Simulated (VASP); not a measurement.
# CaGe4N (P6/mmm) in VASP: further runs

The runs below take CaGe4N through single point, with PBE.

Everything below comes from runs of VASP 6.6.1. Logs are shortened: lines on timing, memory, paths and dates and some standing lists are left out, and cuts for length are marked.

### Step 1. The cell of the first run

The structure is hexagonal, space group P6/mmm (No. 191). The conventional cell has a = 5.036 Å, b = 5.036 Å, c = 5.156 Å, α = 90.00°, β = 90.00°, γ = 120.00°. Ca (site symmetry 6/mmm) has 2 N at 2.58 Å and 6 Ge at 2.91 Å within 3.4 Å. Within 3.4 Å of Ge (site symmetry -6m2) lie 5 Ge at 2.58 to 2.91 Å and 3 Ca at 2.91 Å. Ge (site symmetry -6m2) has 5 Ge at 2.58 to 2.91 Å and 3 N at 2.91 Å within 3.4 Å. N (site symmetry 6/mmm) has 2 Ca at 2.58 Å and 6 Ge at 2.91 Å within 3.4 Å.

The cell was generated, and may not be a known phase.

### Step 2. Single point, PBE

INCAR

```
SYSTEM = CaGe4N
  ALGO = Fast
  EDIFF = 1E-6
  ENCUT = 520
  GGA = PE
  ISIF = 2
  ISMEAR = 0
  LASPH = .True.
  LCHARG = .False.
  LREAL = .False.
  LWAVE = .False.
  NBANDS = 44
  NELM = 80
  PREC = Accurate
  SIGMA = 0.1
```

KPOINTS

```
k-points
0
Gamma
  6 6 4
  0 0 0
```

POSCAR

```
CaGe4N
1.0
    5.0361632345      0.0000000000      0.0000000000
   -2.5180816173      4.3614452986      0.0000000000
    0.0000000000      0.0000000000      5.1563467754
Ca Ge N
1 4 1
Direct
    0.0000000000      0.0000000000      0.0000000000
    0.3333333333      0.6666666667      0.0000000000
    0.6666666667      0.3333333333      0.0000000000
    0.3333333333      0.6666666667      0.5000000000
    0.6666666667      0.3333333333      0.5000000000
    0.0000000000      0.0000000000      0.5000000000
```

Potentials or basis: VASP PAW PBE potentials, release 64 (Ca_sv, Ge_d, N).

Command:

```
> cat potpaw_PBE.64/Ca_sv/POTCAR potpaw_PBE.64/Ge_d/POTCAR potpaw_PBE.64/N/POTCAR > POTCAR
> mpirun -np 1 vasp_std > vasp.out
```

OUTCAR:

```text
SYSTEM = CaGe4N
   EDIFF = 1E-6
   ENCUT = 520
   GGA = PE
   ISIF = 2
   ISMEAR = 0
   LASPH = .True.
   LREAL = .False.
   NELM = 80
   PREC = Accurate

 ion  position               nearest neighbor table
   1  0.000  0.000  0.000-   2 2.91   3 2.91   2 2.91   3 2.91   3 2.91   2 2.91
   2  0.333  0.667  0.000-   4 2.58   4 2.58   3 2.91   3 2.91   1 2.91   1 2.91   1 2.91   3 2.91

   3  0.667  0.333  0.000-   5 2.58   5 2.58   2 2.91   2 2.91   1 2.91   1 2.91   1 2.91   2 2.91

   4  0.333  0.667  0.500-   2 2.58   2 2.58   5 2.91   5 2.91   5 2.91
   5  0.667  0.333  0.500-   3 2.58   3 2.58   4 2.91   4 2.91   4 2.91
   6  0.000  0.000  0.500-

  LATTYP: Found a hexagonal cell.
 ALAT       =     5.0361632345
 C/A-ratio  =     1.0238641075

  Lattice vectors:

 A1 = (   5.0361632345,   0.0000000000,   0.0000000000)
 A2 = (  -2.5180816173,   4.3614452986,   0.0000000000)
 A3 = (   0.0000000000,   0.0000000000,   5.1563467754)

Analysis of symmetry for initial positions (statically):
=====================================================================
 Subroutine PRICEL returns:
 Original cell was already a primitive cell.

 Routine SETGRP: Setting up the symmetry group for a
 hexagonal supercell.

 Subroutine GETGRP returns: Found 24 space group operations
 (whereof 24 operations were pure point group operations)
 out of a pool of 24 trial point group operations.

The static configuration has the point symmetry D_6h.

Analysis of symmetry for dynamics (positions and initial velocities):
=====================================================================
 Subroutine PRICEL returns:
 Original cell was already a primitive cell.

 Routine SETGRP: Setting up the symmetry group for a
 hexagonal supercell.

 Subroutine GETGRP returns: Found 24 space group operations
 (whereof 24 operations were pure point group operations)
 out of a pool of 24 trial point group operations.

The dynamic configuration has the point symmetry D_6h.

 Subroutine INISYM returns: Found 24 space group operations
 (whereof 24 operations are pure point group operations),
 and found     1 'primitive' translations

----------------------------------------------------------------------------------------

                                     Primitive cell

  volume of cell :     113.2589

  direct lattice vectors                    reciprocal lattice vectors
     5.036163235  0.000000000  0.000000000     0.198563858  0.114640897  0.000000000
    -2.518081617  4.361445299  0.000000000     0.000000000  0.229281793  0.000000000
     0.000000000  0.000000000  5.156346775     0.000000000  0.000000000  0.193935754

  length of vectors
     5.036163235  5.036163234  5.156346775     0.229281793  0.229281793  0.193935754

  position of ions in fractional coordinates (direct lattice)
     0.000000000  0.000000000  0.000000000
     0.333333333  0.666666667  0.000000000
     0.666666667  0.333333333  0.000000000
     0.333333333  0.666666667  0.500000000
     0.666666667  0.333333333  0.500000000
     0.000000000  0.000000000  0.500000000

  ion indices of the primitive-cell ions
   primitive index   ion index
                 1           1
                 2           2
                 3           3
                 4           4
                 5           5
                 6           6

----------------------------------------------------------------------------------------

 KPOINTS: k-points

Automatic generation of k-mesh.
 Grid dimensions read from file:
 generate k-points for:    6    6    4

 Generating k-lattice:

  Cartesian coordinates                     Fractional coordinates (reciprocal lattice)
     0.033093976  0.019106816  0.000000000     0.166666667  0.000000000  0.000000000
     0.000000000  0.038213632  0.000000000     0.000000000  0.166666667  0.000000000
     0.000000000  0.000000000  0.048483939     0.000000000  0.000000000  0.250000000

  Length of vectors
     0.038213632  0.038213632  0.048483939

  Shift w.r.t. Gamma in fractional coordinates (k-lattice)
     0.000000000  0.000000000  0.000000000

 Subroutine IBZKPT returns following result:
 ===========================================

 Found     21 irreducible k-points:

 Following reciprocal coordinates:
            Coordinates               Weight
  0.000000  0.000000  0.000000      1.000000
  0.166667  0.000000  0.000000      6.000000
  0.333333  0.000000  0.000000      6.000000
  0.500000  0.000000  0.000000      3.000000
  0.166667  0.166667  0.000000      6.000000
  0.333333  0.166667  0.000000     12.000000
[... 13 lines left out ...]
  0.333333  0.166667  0.500000     12.000000
  0.333333  0.333333  0.500000      2.000000
   k-points           NKPTS =     21   k-points in BZ     NKDIM =     21   number of bands    NBANDS=     44
   number of dos      NEDOS =    301   number of ions     NIONS =      6
   total plane-waves  NPLWV =  64000
   dimension x,y,z NGX =    40 NGY =   40 NGZ =   40
   dimension x,y,z NGXF=    80 NGYF=   80 NGZF=   80
   ions per type =               1   4   1
   NGX,Y,Z   is equivalent  to a cutoff of  13.20, 13.20, 12.90 a.u.
   NGXF,Y,Z  is equivalent  to a cutoff of  26.41, 26.41, 25.79 a.u.
 SYSTEM =  CaGe4N
   PREC   = accura    normal or accurate (medium, high low for compatibility)
   ISTART =      0    job   : 0-new  1-cont  2-samecut
   ICHARG =      2    charge: 1-file 2-atom 10-const
   ISPIN  =      1    spin polarized calculation?
   LNONCOLLINEAR =      F non collinear calculations
   LSORBIT =      F    spin-orbit coupling
   LASPH  =      T    aspherical Exc in radial PAW
   ENCUT  =  520.0 eV  38.22 Ry    6.18 a.u.   9.36  9.36  9.59*2*pi/ulx,y,z
   NELM   =     80;   NELMIN=  2; NELMDL= -5     # of ELM steps
   EDIFF  = 0.1E-05   stopping-criterion for ELM
   LREAL  =      F    real-space projection
   EDIFFG = 0.1E-04   stopping-criterion for IOM
   NSW    =      0    number of steps for IOM
   IBRION =     -1    ionic relax: 0-MD 1-quasi-New 2-CG
   NFREE  =      0    steps in history (QN), initial steepest desc. (CG)
   ISIF   =      2    stress and relaxation
   ISYM   =      2    0-nonsym 1-usesym 2-fastsym
   POTIM  = 0.5000    time-step for ionic-motion
   TEBEG  =    0.0;   TEEND  =   0.0 temperature during run
   PSTRESS=    0.0 pullay stress
   NELECT =      71.0000    total number of electrons
   NUPDOWN=      -1.0000    fix difference up-down
   EMIN   =  10.00;   EMAX   =-10.00  energy-range for DOS
   EFERMI =   0.00;   METHOD = LEGACY
   ISMEAR =     0;   SIGMA  =   0.10  broadening in eV -4-tet -1-fermi 0-gaus
   EFERMI_NEDOS =   21; number of points for ismear=-14 and -15
   IALGO  =     68    algorithm
   IMIX   =      4    mixing-type and parameters
     AMIX     =   0.40;   BMIX     =  1.00
     AMIX_MAG =   1.60;   BMIX_MAG =  1.00
  volume/ion in A,a.u.               =      18.88       127.38
  Fermi-wavevector in a.u.,A,eV,Ry     =   1.401103  2.647701 26.709468  1.963091
  Thomas-Fermi vector in A             =   2.523998
   LORBIT       =      0    0 simple, 1 ext, 2 COOP (PROOUT), +10 PAW based schemes
   GGA     = PE    functional components
   LHFCALC =     F    Hartree Fock is set to
   AEXX    =    0.0000 exact exchange contribution
   IVDW    =     0    specifies the selected vdW correction
   LEPSILON=     F    determine dielectric tensor
   LRPA    =     F    only Hartree local field effects (RPA)
 non-spin polarized calculation
 RMM-DIIS sequential band-by-band and
 Gauss-broadening in eV      SIGMA  =   0.10
  energy-cutoff  :      520.00
  volume of cell :      113.26
 maximum number of plane-waves:      3073
 NGX is ok and might be reduce to    40

 number of electron      71.0000017 magnetization

 Free energy of the ion-electron system (eV)
  ---------------------------------------------------
  ext. energy  EPLUGINS =         0.00000000
  ---------------------------------------------------
  free energy    TOTEN  =       -25.48169830 eV

  energy without entropy =      -25.47257284  energy(sigma->0) =      -25.47713557

 E-fermi :   5.1931     XC(G=0): -10.6442

 val. band max:        5.1851409875   @ k =   0.1667   0.1667   0.0000
 cond. band min:       5.2254801561   @ k =   0.3333   0.1667   0.5000
 fundamental gap:      0.0403391686
 Fermi energy:         5.1931131960

 k-point     1 :       0.0000    0.0000    0.0000
  band No.  band energies     occupation
      1     -35.0661      2.00000
      2     -19.6505      2.00000
      3     -19.6118      2.00000
      4     -19.5786      2.00000
      5     -19.5786      2.00000
      6     -19.5559      2.00000
[... 36 lines left out ...]
     43      10.7917      0.00000
     44      10.8739      0.00000

 k-point     2 :       0.1667    0.0000    0.0000
  band No.  band energies     occupation
      1     -35.0659      2.00000
      2     -19.6492      2.00000
      3     -19.6163      2.00000
      4     -19.5847      2.00000
      5     -19.5787      2.00000
      6     -19.5567      2.00000
[... 36 lines left out ...]
     43      10.4626      0.00000
     44      11.1266      0.00000

 k-point     3 :       0.3333    0.0000    0.0000
  band No.  band energies     occupation
      1     -35.0656      2.00000
      2     -19.6453      2.00000
      3     -19.6255      2.00000
      4     -19.5935      2.00000
      5     -19.5794      2.00000
      6     -19.5580      2.00000
[... 36 lines left out ...]
     43       9.7783      0.00000
     44      10.9875      0.00000

 k-point     4 :       0.5000    0.0000    0.0000
  band No.  band energies     occupation
      1     -35.0655      2.00000
      2     -19.6414      2.00000
      3     -19.6317      2.00000
      4     -19.5971      2.00000
      5     -19.5798      2.00000
      6     -19.5587      2.00000
[... 741 lines left out ...]
     43       9.4489      0.00000
     44      10.3546      0.00000

 k-point    20 :       0.3333    0.1667    0.5000
  band No.  band energies     occupation
      1     -35.0653      2.00000
      2     -19.6022      2.00000
      3     -19.5836      2.00000
      4     -19.5642      2.00000
      5     -19.5371      2.00000
      6     -19.5268      2.00000
[... 36 lines left out ...]
     43       9.0445      0.00000
     44      10.3149      0.00000

 k-point    21 :       0.3333    0.3333    0.5000
  band No.  band energies     occupation
      1     -35.0652      2.00000
      2     -19.6065      2.00000
      3     -19.5737      2.00000
      4     -19.5737      2.00000
      5     -19.5377      2.00000
      6     -19.5214      2.00000
[... 36 lines left out ...]
     43      10.5077      0.00000
     44      10.5349      0.00000

------------------------ aborting loop because EDIFF is reached ----------------------------------------

  FORCE on cell =-STRESS in cart. coord.  units (eV):
  Direction    XX          YY          ZZ          XY          YZ          ZX
  --------------------------------------------------------------------------------------
  -------------------------------------------------------------------------------------
  Total       -0.0137297     -0.0137297      0.1133876      0.0000000      0.0000000     -0.0000000
  in kB       -0.1942224     -0.1942224      1.6039981      0.0000000      0.0000000     -0.0000000
  external PRESSURE =       0.4051844 kB  Pullay stress =       0.0000000 kB

 VOLUME and BASIS-vectors are now :
 -----------------------------------------------------------------------------
  energy-cutoff  :      520.00
  volume of cell :      113.26
      direct lattice vectors                 reciprocal lattice vectors
     5.036163235  0.000000000  0.000000000     0.198563858  0.114640897  0.000000000
    -2.518081617  4.361445299  0.000000000     0.000000000  0.229281793  0.000000000
     0.000000000  0.000000000  5.156346775     0.000000000  0.000000000  0.193935754

 POSITION                                       TOTAL-FORCE (eV/Angst)
 -----------------------------------------------------------------------------------
      0.00000      0.00000      0.00000         0.000000      0.000000      0.000000
     -0.00000      2.90763      0.00000        -0.000000      0.000000      0.000000
      2.51808      1.45382      0.00000         0.000000      0.000000     -0.000000
     -0.00000      2.90763      2.57817        -0.000000      0.000000     -0.000000
      2.51808      1.45382      2.57817         0.000000      0.000000      0.000000
      0.00000      0.00000      2.57817         0.000000      0.000000      0.000000
 -----------------------------------------------------------------------------------
    total drift:                                0.000000     -0.000000     -0.000000

  FREE ENERGIE OF THE ION-ELECTRON SYSTEM (eV)
  ---------------------------------------------------
  free  energy   TOTEN  =       -25.4816983015 eV

  energy  without entropy=      -25.4725728392  energy(sigma->0) =      -25.47713557
```

Run time: 13 min. Hardware: 1 thread of Oxide Virtual Turin-like, shared host; peak memory 0.26 GiB.

What came out:

| Item | Value |
| --- | --- |
| Free energy | -25.4817 eV |
| Pressure | 0.0 GPa |
| Band gap on the k mesh | zero (an odd number of electrons rules out a gap without spin polarisation) |

Stress tensor (GPa, compression positive):
```
-0.02  0.00  0.00
 0.00 -0.02  0.00
 0.00  0.00  0.16
```

Caveat: an odd number of electrons without spin polarisation forces a metal; a magnetic or distorted state may lie lower.

### Step 3. Single point, PBE

This run uses another cell than the first one, of 19.09 Å³/atom.

INCAR

```
  PREC = Accurate
  ENCUT = 520
  EDIFF = 1E-6
  ISMEAR = 0
  SIGMA = 0.1
  LREAL = F
  LASPH = T
  NELM = 80
  ALGO = Normal
  ISIF = 2
  LWAVE = F
  LCHARG = F
  GGA = PE
  NBANDS = 44
```

KPOINTS

```
Automatic mesh
0
Gamma
  6 6 2
```

POSCAR

```
CaGe4N
1.0
    4.0693000000      0.0000000000      0.0000000000
   -2.0346500000      3.5241171800      0.0000000000
    0.0000000000      0.0000000000      7.9884069100
Ca Ge N
1 4 1
Direct
    0.0000000000      0.0000000000      0.0000000000
    0.3333333300      0.6666666700      0.0000000000
    0.6666666700      0.3333333300      0.0000000000
    0.3333333300      0.6666666700      0.5000000000
    0.6666666700      0.3333333300      0.5000000000
    0.0000000000      0.0000000000      0.5000000000
```

Potentials or basis: VASP PAW PBE potentials, release 64 (Ca_sv, Ge_d, N).

Command:

```
> cat potpaw_PBE.64/Ca_sv/POTCAR potpaw_PBE.64/Ge_d/POTCAR potpaw_PBE.64/N/POTCAR > POTCAR
> mpirun -np 1 vasp_std > vasp.out
```

Run time: 99 s. Hardware: 1 thread of Oxide Virtual Turin-like, shared host; peak memory 0.22 GiB.

The run converged. Its results:

```
Free energy            : -16.4485 eV
Pressure               : 36.7 GPa
Band gap on the k mesh : zero (an odd number of electrons rules out a gap without spin polarisation)
```

Stress tensor (GPa, compression positive):
```
57.02  0.00  0.00
 0.00 57.02  0.00
 0.00  0.00 -3.83
```

Levels at points of the mesh, in eV from the Fermi level:
```csv
k point,band 32,band 33,band 34,band 35,band 36,band 37,band 38,band 39,band 40,band 41
"(0.00, 0.00, 0.00)",-3.53,-2.74,-2.62,-1.54,-1.54,-0.91,0.96,1.43,2.74,2.74
"(0.50, 0.00, 0.00)",-3.22,-2.41,-1.05,-0.31,-0.21,0.68,0.88,1.94,2.42,2.79
"(0.00, 0.00, 0.50)",-3.53,-3.53,-2.60,-1.55,-1.55,-0.97,0.90,2.68,2.76,2.76
"(0.50, 0.00, 0.50)",-3.22,-2.31,-1.07,-1.02,-0.18,0.68,0.96,1.82,1.97,3.04
```

Caveat: the k points lie up to 0.39 Å⁻¹ apart, too coarse for converged energies and pressures of a metal; an odd number of electrons without spin polarisation forces a metal; a magnetic or distorted state may lie lower.

The gap in the log of VASP goes by the Fermi energy; the results here count the filled bands.